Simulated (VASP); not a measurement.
# SiS2 (P2_1/c) in VASP: single point with PBE+D3(BJ)

Aim: the single point of SiS2 with PBE+D3(BJ).

Program: VASP 6.6.1. These are calculated values, not measurements. Logs are shortened: lines on timing, memory, paths and dates and some standing lists are left out, and cuts for length are marked.

### 1 The cell of the first run

It takes space group P2_1/c (No. 14, monoclinic). Conventional cell: a = 6.169 Å, b = 7.708 Å, c = 5.825 Å, α = 90.00°, β = 104.12°, γ = 90.00°. Within 2.8 Å of Si (site symmetry 1) lie 4 S at 2.14 to 2.15 Å and 1 Si at 2.77 Å. S (site symmetry 1) has 2 Si at 2.14 to 2.15 Å within 2.8 Å. S (site symmetry 1) has 2 Si at 2.14 Å within 2.8 Å.

### 2 Single point, PBE+D3(BJ)

The input, INCAR:

```
ALGO = Normal ; EDIFF = 1E-6
ENCUT = 520 ; GGA = PE
ISIF = 2 ; ISMEAR = 0
IVDW = 12 ; LASPH = True
LCHARG = True ; LELF = True
LREAL = False ; LVHAR = True
LWAVE = False ; NBANDS = 44
NELM = 100 ; PREC = Accurate
SIGMA = 0.02
```

The input, KPOINTS:

```
k-points
0
Gamma
  4 4 4
```

The input, POSCAR:

```
SiS2
1.0
    6.1689737206      0.0000000000     -0.0265880211
    0.0000000000      7.7078209505      0.0000000000
   -1.3966529073      0.0000000000      5.6554761873
Si S
4 8
Direct
    0.1247453211      0.3647699173      0.6215977798
    0.8752546789      0.8647699173      0.8784022202
    0.8752546789      0.6352300827      0.3784022202
    0.1247453211      0.1352300827      0.1215977798
    0.2298882340      0.6097860035      0.5105841418
    0.7701117660      0.1097860035      0.9894158582
    0.7701117660      0.3902139965      0.4894158582
    0.2298882340      0.8902139965      0.0105841418
    0.2567834322      0.1366484621      0.4978985095
    0.7432165678      0.6366484621      0.0021014905
    0.7432165678      0.8633515379      0.5021014905
    0.2567834322      0.3633515379      0.9978985095
```

Potentials or basis: VASP PAW PBE potentials, release 64 (Si, S).

Launch:

```console
cat potpaw_PBE.64/Si/POTCAR potpaw_PBE.64/S/POTCAR > POTCAR
mpirun -np 1 vasp_std > vasp.out
```

OUTCAR:

```text
EDIFF = 1E-6
   ENCUT = 520
   GGA = PE
   ISIF = 2
   ISMEAR = 0
   IVDW = 12
   LASPH = True
   LREAL = False
   NELM = 100
   PREC = Accurate
 IVDW          = 12

 ion  position               nearest neighbor table
   1  0.125  0.365  0.622-   9 2.14   7 2.14  12 2.14   5 2.15   3 2.77
   2  0.875  0.865  0.878-  10 2.14   8 2.14  11 2.14   6 2.15   4 2.77
   3  0.875  0.635  0.378-  11 2.14   5 2.14  10 2.14   7 2.15   1 2.77
   4  0.125  0.135  0.122-  12 2.14   6 2.14   9 2.14   8 2.15   2 2.77
   5  0.230  0.610  0.511-   3 2.14   1 2.15
   6  0.770  0.110  0.989-   4 2.14   2 2.15
   7  0.770  0.390  0.489-   1 2.14   3 2.15
   8  0.230  0.890  0.011-   2 2.14   4 2.15
   9  0.257  0.137  0.498-   1 2.14   4 2.14
  10  0.743  0.637  0.002-   2 2.14   3 2.14
  11  0.743  0.863  0.502-   3 2.14   2 2.14
  12  0.257  0.363  0.998-   4 2.14   1 2.14

  LATTYP: Found a simple monoclinic cell.
 ALAT       =     5.8253798373
 B/A-ratio  =     1.3231447847
 C/A-ratio  =     1.0589920639
 COS(beta)  =    -0.2439350938

  Lattice vectors:

 A1 = (  -1.3966529073,   0.0000000000,   5.6554761873)
 A2 = (   0.0000000000,  -7.7078209505,   0.0000000000)
 A3 = (   6.1689737206,   0.0000000000,  -0.0265880211)

Analysis of symmetry for initial positions (statically):
=====================================================================
 Subroutine PRICEL returns:
 Original cell was already a primitive cell.

 Routine SETGRP: Setting up the symmetry group for a
 simple monoclinic supercell.

 Subroutine GETGRP returns: Found  4 space group operations
 (whereof  2 operations were pure point group operations)
 out of a pool of  4 trial point group operations.

The static configuration has the point symmetry S_2 .
 The point group associated with its full space group is C_2h.

Analysis of symmetry for dynamics (positions and initial velocities):
=====================================================================
 Subroutine PRICEL returns:
 Original cell was already a primitive cell.

 Routine SETGRP: Setting up the symmetry group for a
 simple monoclinic supercell.

 Subroutine GETGRP returns: Found  4 space group operations
 (whereof  2 operations were pure point group operations)
 out of a pool of  4 trial point group operations.

The dynamic configuration has the point symmetry S_2 .
 The point group associated with its full space group is C_2h.

 Subroutine INISYM returns: Found  4 space group operations
 (whereof  2 operations are pure point group operations),
 and found     1 'primitive' translations

----------------------------------------------------------------------------------------

                                     Primitive cell

  volume of cell :     268.6280

  direct lattice vectors                    reciprocal lattice vectors
     6.168973721  0.000000000 -0.026588021     0.162274237  0.000000000  0.040074572
     0.000000000  7.707820951  0.000000000     0.000000000  0.129738354  0.000000000
    -1.396652907  0.000000000  5.655476187     0.000762898  0.000000000  0.177008172

  length of vectors
     6.169031017  7.707820951  5.825379837     0.167149332  0.129738354  0.177009816

  position of ions in fractional coordinates (direct lattice)
     0.124745321  0.364769917  0.621597780
     0.875254679  0.864769917  0.878402220
     0.875254679  0.635230083  0.378402220
     0.124745321  0.135230083  0.121597780
     0.229888234  0.609786003  0.510584142
     0.770111766  0.109786003  0.989415858
     0.770111766  0.390213997  0.489415858
     0.229888234  0.890213997  0.010584142
     0.256783432  0.136648462  0.497898509
     0.743216568  0.636648462  0.002101491
     0.743216568  0.863351538  0.502101491
     0.256783432  0.363351538  0.997898509

  ion indices of the primitive-cell ions
   primitive index   ion index
                 1           1
                 2           2
                 3           3
                 4           4
                 5           5
                 6           6
                 7           7
                 8           8
                 9           9
                10          10
                11          11
                12          12

----------------------------------------------------------------------------------------

 KPOINTS: k-points

Automatic generation of k-mesh.
 Grid dimensions read from file:
 generate k-points for:    4    4    4

 Generating k-lattice:

  Cartesian coordinates                     Fractional coordinates (reciprocal lattice)
     0.040568559  0.000000000  0.010018643     0.250000000  0.000000000 -0.000000000
     0.000000000  0.032434588  0.000000000     0.000000000  0.250000000  0.000000000
     0.000190724  0.000000000  0.044252043     0.000000000  0.000000000  0.250000000

  Length of vectors
     0.041787333  0.032434588  0.044252454

  Shift w.r.t. Gamma in fractional coordinates (k-lattice)
     0.000000000  0.000000000  0.000000000

 Subroutine IBZKPT returns following result:
 ===========================================

 Found     30 irreducible k-points:

 Following reciprocal coordinates:
            Coordinates               Weight
  0.000000  0.000000  0.000000      1.000000
  0.250000  0.000000  0.000000      2.000000
  0.500000  0.000000  0.000000      1.000000
  0.000000  0.250000  0.000000      2.000000
  0.250000  0.250000  0.000000      4.000000
  0.500000  0.250000  0.000000      2.000000
[... 16 lines left out ...]
  0.250000  0.000000  0.500000      2.000000
  0.500000  0.000000  0.500000      1.000000
 [... further k-points ...]
   k-points           NKPTS =     30   k-points in BZ     NKDIM =     30   number of bands    NBANDS=     44
   number of dos      NEDOS =    301   number of ions     NIONS =     12
   total plane-waves  NPLWV = 138240
   dimension x,y,z NGX =    48 NGY =   60 NGZ =   48
   dimension x,y,z NGXF=    96 NGYF=  120 NGZF=   96
   ions per type =               4   8
   NGX,Y,Z   is equivalent  to a cutoff of  12.94, 12.94, 13.70 a.u.
   NGXF,Y,Z  is equivalent  to a cutoff of  25.87, 25.88, 27.40 a.u.
 SYSTEM =  unknown system
   PREC   = accura    normal or accurate (medium, high low for compatibility)
   ISTART =      0    job   : 0-new  1-cont  2-samecut
   ICHARG =      2    charge: 1-file 2-atom 10-const
   ISPIN  =      1    spin polarized calculation?
   LNONCOLLINEAR =      F non collinear calculations
   LSORBIT =      F    spin-orbit coupling
   LASPH  =      T    aspherical Exc in radial PAW
   ENCUT  =  520.0 eV  38.22 Ry    6.18 a.u.  11.47 14.33 10.83*2*pi/ulx,y,z
   NELM   =    100;   NELMIN=  2; NELMDL= -5     # of ELM steps
   EDIFF  = 0.1E-05   stopping-criterion for ELM
   LREAL  =      F    real-space projection
   EDIFFG = 0.1E-04   stopping-criterion for IOM
   NSW    =      0    number of steps for IOM
   IBRION =     -1    ionic relax: 0-MD 1-quasi-New 2-CG
   NFREE  =      0    steps in history (QN), initial steepest desc. (CG)
   ISIF   =      2    stress and relaxation
   ISYM   =      2    0-nonsym 1-usesym 2-fastsym
   POTIM  = 0.5000    time-step for ionic-motion
   TEBEG  =    0.0;   TEEND  =   0.0 temperature during run
   PSTRESS=    0.0 pullay stress
   NELECT =      64.0000    total number of electrons
   NUPDOWN=      -1.0000    fix difference up-down
   EMIN   =  10.00;   EMAX   =-10.00  energy-range for DOS
   EFERMI =   0.00;   METHOD = LEGACY
   ISMEAR =     0;   SIGMA  =   0.02  broadening in eV -4-tet -1-fermi 0-gaus
   EFERMI_NEDOS =   21; number of points for ismear=-14 and -15
   IALGO  =     38    algorithm
   IMIX   =      4    mixing-type and parameters
     AMIX     =   0.40;   BMIX     =  1.00
     AMIX_MAG =   1.60;   BMIX_MAG =  1.00
  volume/ion in A,a.u.               =      22.39       151.07
  Fermi-wavevector in a.u.,A,eV,Ry     =   1.014887  1.917859 14.013945  1.029996
  Thomas-Fermi vector in A             =   2.148141
   LORBIT       =      0    0 simple, 1 ext, 2 COOP (PROOUT), +10 PAW based schemes
   GGA     = PE    functional components
   LHFCALC =     F    Hartree Fock is set to
   AEXX    =    0.0000 exact exchange contribution
   IVDW    =    12    specifies the selected vdW correction
   LEPSILON=     F    determine dielectric tensor
   LRPA    =     F    only Hartree local field effects (RPA)
 non-spin polarized calculation
 Gauss-broadening in eV      SIGMA  =   0.02
  energy-cutoff  :      520.00
  volume of cell :      268.63
 maximum number of plane-waves:      7260
 NGX is ok and might be reduce to    48
   NGX = 23   NGY = 29   NGZ = 21

 number of electron      64.0000002 magnetization

 Free energy of the ion-electron system (eV)
  ---------------------------------------------------
  ext. energy  EPLUGINS =         0.00000000
  ---------------------------------------------------
  free energy    TOTEN  =       -62.37946978 eV

  energy without entropy =      -62.37946978  energy(sigma->0) =      -62.37946978

 E-fermi :   2.8065     XC(G=0):  -8.7806

 val. band max:        2.6942885017   @ k =   0.2500   0.5000   0.5000
 cond. band min:       5.6809384579   @ k =   0.0000   0.0000   0.0000
 fundamental gap:      2.9866499562
 Fermi energy:         2.8065384417

 k-point     1 :       0.0000    0.0000    0.0000
  band No.  band energies     occupation
      1     -11.5996      2.00000
      2     -10.6356      2.00000
      3     -10.3816      2.00000
      4      -9.2630      2.00000
      5      -9.1203      2.00000
      6      -9.0971      2.00000
[... 36 lines left out ...]
     43       8.8316      0.00000
     44       9.0260      0.00000

 k-point     2 :       0.2500    0.0000    0.0000
  band No.  band energies     occupation
      1     -11.5419      2.00000
      2     -10.6119      2.00000
      3     -10.4209      2.00000
      4      -9.3182      2.00000
      5      -9.1538      2.00000
      6      -9.1144      2.00000
[... 36 lines left out ...]
     43       8.6691      0.00000
     44       8.9393      0.00000

 k-point     3 :       0.5000    0.0000    0.0000
  band No.  band energies     occupation
      1     -11.4755      2.00000
      2     -10.5870      2.00000
      3     -10.4755      2.00000
      4      -9.3457      2.00000
      5      -9.2060      2.00000
      6      -9.1418      2.00000
[... 36 lines left out ...]
     43       8.7563      0.00000
     44       8.9866      0.00000

 k-point     4 :       0.0000    0.2500    0.0000
  band No.  band energies     occupation
      1     -11.5193      2.00000
      2     -10.9464      2.00000
      3     -10.0623      2.00000
      4      -9.3849      2.00000
      5      -9.1504      2.00000
      6      -9.0610      2.00000
[... 882 lines left out ...]
     43       8.9277      0.00000
     44       8.9277      0.00000

 k-point    23 :       0.2500    0.0000    0.5000
  band No.  band energies     occupation
      1     -11.0831      2.00000
      2     -11.0166      2.00000
      3      -9.8922      2.00000
      4      -9.8095      2.00000
      5      -9.2961      2.00000
      6      -9.2751      2.00000
[... 36 lines left out ...]
     43       8.4700      0.00000
     44       8.5854      0.00000

 k-point    24 :       0.5000    0.0000    0.5000
  band No.  band energies     occupation
      1     -11.0267      2.00000
      2     -11.0267      2.00000
      3      -9.8470      2.00000
      4      -9.8470      2.00000
      5      -9.2856      2.00000
      6      -9.2856      2.00000
[... 36 lines left out ...]
     43       8.6732      0.00000
     44       8.6733      0.00000

 [... further k-points ...]

------------------------ aborting loop because EDIFF is reached ----------------------------------------

 Edisp (eV)   -3.21426

 E8    (eV) :    -1.2115

  FORCE on cell =-STRESS in cart. coord.  units (eV):
  Direction    XX          YY          ZZ          XY          YZ          ZX
  --------------------------------------------------------------------------------------
  -------------------------------------------------------------------------------------
  Total      -0.44196    -0.46847    -0.38986     0.00000     0.00000    -0.08097
  in kB      -2.63596    -2.79410    -2.32523     0.00000     0.00000    -0.48296
  external pressure =       -2.59 kB  Pullay stress =        0.00 kB

 VOLUME and BASIS-vectors are now :
 -----------------------------------------------------------------------------
  energy-cutoff  :      520.00
  volume of cell :      268.63
      direct lattice vectors                 reciprocal lattice vectors
     6.168973721  0.000000000 -0.026588021     0.162274237  0.000000000  0.040074572
     0.000000000  7.707820951  0.000000000     0.000000000  0.129738354  0.000000000
    -1.396652907  0.000000000  5.655476187     0.000762898  0.000000000  0.177008172

 POSITION                                       TOTAL-FORCE (eV/Angst)
 -----------------------------------------------------------------------------------
     -0.09861      2.81158      3.51211        -0.002097      0.003178      0.000343
      4.17260      6.66549      4.94451         0.002097      0.003178     -0.000343
      4.87093      4.89624      2.11677         0.002097     -0.003178     -0.000343
      0.59972      1.04233      0.68438        -0.002097     -0.003178      0.000343
      0.70507      4.70012      2.88148        -0.041684     -0.022205     -0.006356
      3.36893      0.84621      5.57514         0.041684     -0.022205      0.006356
      4.06726      3.00770      2.74740         0.041684      0.022205      0.006356
      1.40339      6.86161      0.05375        -0.041684      0.022205     -0.006356
      0.88870      1.05326      2.80903        -0.020861      0.025557     -0.021043
      4.58195      4.90717     -0.00788         0.020861      0.025557      0.021043
      3.88362      6.65456      2.81986         0.020861     -0.025557      0.021043
      0.19037      2.80065      5.63676        -0.020861     -0.025557     -0.021043
 -----------------------------------------------------------------------------------
    total drift:                               -0.000000     -0.000000      0.000000

  FREE ENERGIE OF THE ION-ELECTRON SYSTEM (eV)
  ---------------------------------------------------
  free  energy   TOTEN  =       -65.5937346974 eV

  energy  without entropy=      -65.5937346974  energy(sigma->0) =      -65.59373470
```

It took 4.8 min on 1 thread of AMD EPYC 7R43 (Zen 3), shared host; peak memory 0.48 GiB.

What came out:

```
Free energy                : -65.5937 eV
Pressure                   : -0.3 GPa
Largest force              : 0.048 eV/Å
Band gap on the k mesh     : 2.99 eV, indirect (least direct gap 3.12 eV)
Dispersion energy per atom : -0.268 eV
```

Forces in eV/Å, atoms in the order of the input:
```
Si  -0.002  0.003  0.000
Si   0.002  0.003  0.000
Si   0.002 -0.003  0.000
Si  -0.002 -0.003  0.000
S   -0.042 -0.022 -0.006
S    0.042 -0.022  0.006
S    0.042  0.022  0.006
S   -0.042  0.022 -0.006
S   -0.021  0.026 -0.021
S    0.021  0.026  0.021
S    0.021 -0.026  0.021
S   -0.021 -0.026 -0.021
```

Levels at points of the mesh, in eV from the valence-band top:
```csv
k point,band 30,band 31,band 32,band 33,band 34,band 35
"(0.00, 0.00, 0.00)",-0.17,-0.14,-0.14,2.99,3.81,3.97
"(0.50, 0.00, 0.00)",-0.41,-0.32,-0.12,3.37,3.94,3.98
"(0.00, 0.50, 0.00)",-0.57,-0.25,-0.25,3.55,3.55,4.44
"(0.50, 0.50, 0.00)",-0.70,-0.31,-0.31,4.17,4.17,4.38
"(0.00, 0.00, 0.50)",-0.40,-0.22,-0.22,3.30,3.30,4.26
"(0.50, 0.00, 0.50)",-0.21,-0.13,-0.13,3.23,3.23,3.38
"(0.00, 0.50, 0.50)",-0.40,-0.09,-0.09,4.17,4.17,4.18
"(0.50, 0.50, 0.50)",-0.38,-0.03,-0.03,3.68,3.68,4.02
```

A k mesh can miss the band edges. A hybrid or GW would open this gap; PBE tends to underestimate it.
